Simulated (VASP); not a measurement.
# Sb (Fm-3m) in VASP: notebook

The runs below take Sb through single point, with PBE.

Everything below comes from runs of VASP 6.6.1. Logs are shortened: lines on timing, memory, paths and dates and some standing lists are left out, and cuts for length are marked.

## (1) The cell of the first run

The structure is cubic, space group Fm-3m (No. 225). The conventional cell has a = 4.793 Å, b = 4.793 Å, c = 4.793 Å, α = 90.00°, β = 90.00°, γ = 90.00°. Sb (site symmetry m-3m) has 12 Sb at 3.39 Å within 4.5 Å.

## (2) Single point, PBE

File INCAR:

```
SYSTEM = Sb
PREC = Accurate
ENCUT = 500
EDIFF = 1E-6
ISMEAR = 0
SIGMA = 0.1
LREAL = .FALSE.
LASPH = .TRUE.
NELM = 120
ALGO = Normal
ISIF = 2
LWAVE = .FALSE.
LCHARG = .TRUE.
GGA = PE
LELF = .TRUE.
LVHAR = .TRUE.
NBANDS = 8
GGA_COMPAT = .FALSE.
```

File KPOINTS:

```
regular mesh
0
G
  6 6 6
  0 0 0
```

File POSCAR:

```
Sb
1.0
    0.0000000000      2.3966544406      2.3966544406
    2.3966544406      0.0000000000      2.3966544406
    2.3966544406      2.3966544406      0.0000000000
Sb
1
Direct
    0.0000000000      0.0000000000      0.0000000000
```

Potentials or basis: VASP PAW PBE potentials, release 64 (Sb).

Started as:

```sh
$ cat potpaw_PBE.64/Sb/POTCAR > POTCAR
$ mpirun -np 1 vasp_std > vasp.out
```

OUTCAR:

```text
SYSTEM = Sb
   PREC = Accurate
   ENCUT = 500
   EDIFF = 1E-6
   ISMEAR = 0
   LREAL = .FALSE.
   LASPH = .TRUE.
   NELM = 120
   ISIF = 2
   GGA = PE

 ion  position               nearest neighbor table
   1  0.000  0.000  0.000-

  LATTYP: Found a face centered cubic cell.
 ALAT       =     4.7933088812

  Lattice vectors:

 A1 = (   0.0000000000,   2.3966544406,   2.3966544406)
 A2 = (   2.3966544406,   0.0000000000,   2.3966544406)
 A3 = (   2.3966544406,   2.3966544406,   0.0000000000)

Analysis of symmetry for initial positions (statically):
=====================================================================
 Subroutine PRICEL returns:
 Original cell was already a primitive cell.

 Routine SETGRP: Setting up the symmetry group for a
 face centered cubic supercell.

 Subroutine GETGRP returns: Found 48 space group operations
 (whereof 48 operations were pure point group operations)
 out of a pool of 48 trial point group operations.

The static configuration has the point symmetry O_h .

Analysis of symmetry for dynamics (positions and initial velocities):
=====================================================================
 Subroutine PRICEL returns:
 Original cell was already a primitive cell.

 Routine SETGRP: Setting up the symmetry group for a
 face centered cubic supercell.

 Subroutine GETGRP returns: Found 48 space group operations
 (whereof 48 operations were pure point group operations)
 out of a pool of 48 trial point group operations.

The dynamic configuration has the point symmetry O_h .

 Subroutine INISYM returns: Found 48 space group operations
 (whereof 48 operations are pure point group operations),
 and found     1 'primitive' translations

----------------------------------------------------------------------------------------

                                     Primitive cell

  volume of cell :      27.5325

  direct lattice vectors                    reciprocal lattice vectors
     0.000000000  2.396654441  2.396654441    -0.208624152  0.208624152  0.208624152
     2.396654441  0.000000000  2.396654441     0.208624152 -0.208624152  0.208624152
     2.396654441  2.396654441  0.000000000     0.208624152  0.208624152 -0.208624152

  length of vectors
     3.389381214  3.389381214  3.389381214     0.361347631  0.361347631  0.361347631

  position of ions in fractional coordinates (direct lattice)
     0.000000000  0.000000000  0.000000000

  ion indices of the primitive-cell ions
   primitive index   ion index
                 1           1

----------------------------------------------------------------------------------------

 KPOINTS: regular mesh

Automatic generation of k-mesh.
 Grid dimensions read from file:
 generate k-points for:    6    6    6

 Generating k-lattice:

  Cartesian coordinates                     Fractional coordinates (reciprocal lattice)
    -0.034770692  0.034770692  0.034770692     0.166666667  0.000000000  0.000000000
     0.034770692 -0.034770692  0.034770692     0.000000000  0.166666667  0.000000000
     0.034770692  0.034770692 -0.034770692     0.000000000  0.000000000  0.166666667

  Length of vectors
     0.060224605  0.060224605  0.060224605

  Shift w.r.t. Gamma in fractional coordinates (k-lattice)
     0.000000000  0.000000000  0.000000000

 Subroutine IBZKPT returns following result:
 ===========================================

 Found     16 irreducible k-points:

 Following reciprocal coordinates:
            Coordinates               Weight
  0.000000  0.000000  0.000000      1.000000
  0.166667  0.000000  0.000000      8.000000
  0.333333  0.000000  0.000000      8.000000
  0.500000  0.000000  0.000000      4.000000
  0.166667  0.166667  0.000000      6.000000
  0.333333  0.166667  0.000000     24.000000
[... 8 lines left out ...]
 -0.333333  0.333333  0.166667     24.000000
 -0.333333  0.500000  0.166667     12.000000
   k-points           NKPTS =     16   k-points in BZ     NKDIM =     16   number of bands    NBANDS=      8
   number of dos      NEDOS =    301   number of ions     NIONS =      1
   total plane-waves  NPLWV =  21952
   dimension x,y,z NGX =    28 NGY =   28 NGZ =   28
   dimension x,y,z NGXF=    56 NGYF=   56 NGZF=   56
   ions per type =               1
   NGX,Y,Z   is equivalent  to a cutoff of  13.73, 13.73, 13.73 a.u.
   NGXF,Y,Z  is equivalent  to a cutoff of  27.47, 27.47, 27.47 a.u.
 SYSTEM =  Sb
   PREC   = accura    normal or accurate (medium, high low for compatibility)
   ISTART =      0    job   : 0-new  1-cont  2-samecut
   ICHARG =      2    charge: 1-file 2-atom 10-const
   ISPIN  =      1    spin polarized calculation?
   LNONCOLLINEAR =      F non collinear calculations
   LSORBIT =      F    spin-orbit coupling
   LASPH  =      T    aspherical Exc in radial PAW
   ENCUT  =  500.0 eV  36.75 Ry    6.06 a.u.   6.18  6.18  6.18*2*pi/ulx,y,z
   NELM   =    120;   NELMIN=  2; NELMDL= -5     # of ELM steps
   EDIFF  = 0.1E-05   stopping-criterion for ELM
   LREAL  =      F    real-space projection
   EDIFFG = 0.1E-04   stopping-criterion for IOM
   NSW    =      0    number of steps for IOM
   IBRION =     -1    ionic relax: 0-MD 1-quasi-New 2-CG
   NFREE  =      0    steps in history (QN), initial steepest desc. (CG)
   ISIF   =      2    stress and relaxation
   ISYM   =      2    0-nonsym 1-usesym 2-fastsym
   POTIM  = 0.5000    time-step for ionic-motion
   TEBEG  =    0.0;   TEEND  =   0.0 temperature during run
   PSTRESS=    0.0 pullay stress
   NELECT =       5.0000    total number of electrons
   NUPDOWN=      -1.0000    fix difference up-down
   EMIN   =  10.00;   EMAX   =-10.00  energy-range for DOS
   EFERMI =   0.00;   METHOD = LEGACY
   ISMEAR =     0;   SIGMA  =   0.10  broadening in eV -4-tet -1-fermi 0-gaus
   EFERMI_NEDOS =   21; number of points for ismear=-14 and -15
   IALGO  =     38    algorithm
   IMIX   =      4    mixing-type and parameters
     AMIX     =   0.40;   BMIX     =  1.00
     AMIX_MAG =   1.60;   BMIX_MAG =  1.00
  volume/ion in A,a.u.               =      27.53       185.80
  Fermi-wavevector in a.u.,A,eV,Ry     =   0.927078  1.751923 11.693838  0.859473
  Thomas-Fermi vector in A             =   2.053109
   LORBIT       =      0    0 simple, 1 ext, 2 COOP (PROOUT), +10 PAW based schemes
   GGA     = PE    functional components
   LHFCALC =     F    Hartree Fock is set to
   AEXX    =    0.0000 exact exchange contribution
   IVDW    =     0    specifies the selected vdW correction
   LEPSILON=     F    determine dielectric tensor
   LRPA    =     F    only Hartree local field effects (RPA)
 non-spin polarized calculation
 Gauss-broadening in eV      SIGMA  =   0.10
  energy-cutoff  :      500.00
  volume of cell :       27.53
 maximum number of plane-waves:       725
 NGX is ok and might be reduce to    28
   NGX = 13   NGY = 13   NGZ = 13

 number of electron       5.0000000 magnetization

 Free energy of the ion-electron system (eV)
  ---------------------------------------------------
  ext. energy  EPLUGINS =         0.00000000
  ---------------------------------------------------
  free energy    TOTEN  =        -3.85937696 eV

  energy without entropy =       -3.84830493  energy(sigma->0) =       -3.85384094

 E-fermi :   8.4610     XC(G=0): -10.1382

 val. band max:        8.1085149634   @ k =  -0.1667   0.1667   0.0000
 cond. band min:       8.4833280724   @ k =  -0.3333   0.3333   0.1667
 fundamental gap:      0.3748131090
 Fermi energy:         8.4610122561

 k-point     1 :       0.0000    0.0000    0.0000
  band No.  band energies     occupation
      1      -4.5176      2.00000
      2      13.3940      0.00000
      3      13.3940      0.00000
      4      13.3940      0.00000
      5      18.1182      0.00000
      6      18.1182      0.00000
      7      18.1182      0.00000
      8      18.4778      0.00000

 k-point     2 :       0.1667    0.0000    0.0000
  band No.  band energies     occupation
      1      -3.9822      2.00000
      2       9.8464      0.00000
      3      12.8317      0.00000
      4      12.8317      0.00000
      5      16.6942      0.00000
      6      18.8758      0.00000
      7      18.8758      0.00000
      8      20.6184      0.00000

 k-point     3 :       0.3333    0.0000    0.0000
  band No.  band energies     occupation
      1      -2.4432      2.00000
      2       5.2121      2.00000
      3      12.0591      0.00000
      4      12.0591      0.00000
      5      16.2374      0.00000
      6      17.8705      0.00000
      7      17.8705      0.00000
      8      18.8220      0.00000

 k-point     4 :       0.5000    0.0000    0.0000
  band No.  band energies     occupation
      1      -0.8885      2.00000
      2       2.5620      2.00000
      3      11.7607      0.00000
      4      11.7607      0.00000
      5      16.2675      0.00000
      6      17.2778      0.00000
      7      17.2778      0.00000
      8      17.8821      0.00000

 k-point     5 :       0.1667    0.1667    0.0000
  band No.  band energies     occupation
      1      -3.8025      2.00000
      2      11.0165      0.00000
      3      11.4773      0.00000
      4      11.4773      0.00000
      5      15.2559      0.00000
      6      17.1434      0.00000
      7      20.6746      0.00000
      8      20.6746      0.00000
[... 89 lines left out ...]
 k-point    14 :       0.5000    0.3333    0.1667
  band No.  band energies     occupation
      1      -1.1239      2.00000
      2       5.7508      2.00000
      3       7.1704      2.00000
      4       9.4452      0.00000
      5      16.1180      0.00000
      6      16.7858      0.00000
      7      19.0822      0.00000
      8      23.4832      0.00000

 k-point    15 :      -0.3333    0.3333    0.1667
  band No.  band energies     occupation
      1       0.2452      2.00000
      2       4.0006      2.00000
      3       6.5506      2.00000
      4       8.4833      0.75231
      5      16.2274      0.00000
      6      17.9402      0.00000
      7      20.6231      0.00000
      8      21.3122      0.00000

 k-point    16 :      -0.3333    0.5000    0.1667
  band No.  band energies     occupation
      1       0.8309      2.00000
      2       4.2132      2.00000
      3       6.4123      2.00000
      4       7.1360      2.00000
      5      15.6000      0.00000
      6      16.1941      0.00000
      7      21.6832      0.00000
      8      21.9096      0.00000

------------------------ aborting loop because EDIFF is reached ----------------------------------------

  FORCE on cell =-STRESS in cart. coord.  units (eV):
  Direction    XX          YY          ZZ          XY          YZ          ZX
  --------------------------------------------------------------------------------------
  -------------------------------------------------------------------------------------
  Total       -0.0311581     -0.0311581     -0.0311581      0.0000000      0.0000000     -0.0000000
  in kB       -1.8131577     -1.8131577     -1.8131577      0.0000000      0.0000000     -0.0000000
  external PRESSURE =      -1.8131577 kB  Pullay stress =       0.0000000 kB

 VOLUME and BASIS-vectors are now :
 -----------------------------------------------------------------------------
  energy-cutoff  :      500.00
  volume of cell :       27.53
      direct lattice vectors                 reciprocal lattice vectors
     0.000000000  2.396654441  2.396654441    -0.208624152  0.208624152  0.208624152
     2.396654441  0.000000000  2.396654441     0.208624152 -0.208624152  0.208624152
     2.396654441  2.396654441  0.000000000     0.208624152  0.208624152 -0.208624152

 POSITION                                       TOTAL-FORCE (eV/Angst)
 -----------------------------------------------------------------------------------
      0.00000      0.00000      0.00000         0.000000      0.000000      0.000000
 -----------------------------------------------------------------------------------
    total drift:                                0.000000      0.000000      0.000000

  FREE ENERGIE OF THE ION-ELECTRON SYSTEM (eV)
  ---------------------------------------------------
  free  energy   TOTEN  =        -3.8593769610 eV

  energy  without entropy=       -3.8483049250  energy(sigma->0) =       -3.85384094
```

It took 4.9 s on 1 thread of Intel Xeon 6975P-C, shared host; peak memory 0.15 GiB.

What came out:

```
Free energy : -3.8594 eV
Pressure    : -0.2 GPa
```

Levels at points of the mesh, in eV from the Fermi level:
```tsv
k point	band 1	band 2	band 3	band 4	band 5
(0.00, 0.00, 0.00)	-12.98	4.93	4.93	4.93	9.66
(0.50, 0.00, 0.00)	-9.35	-5.90	3.30	3.30	7.81
(0.50, 0.50, 0.00)	-7.79	-5.03	0.15	0.15	3.90
```

Caveat: the k points lie up to 0.38 Å⁻¹ apart; spin-orbit coupling is left out, which moves the levels of the heavy elements.

(Continued in part 2 of 2.)
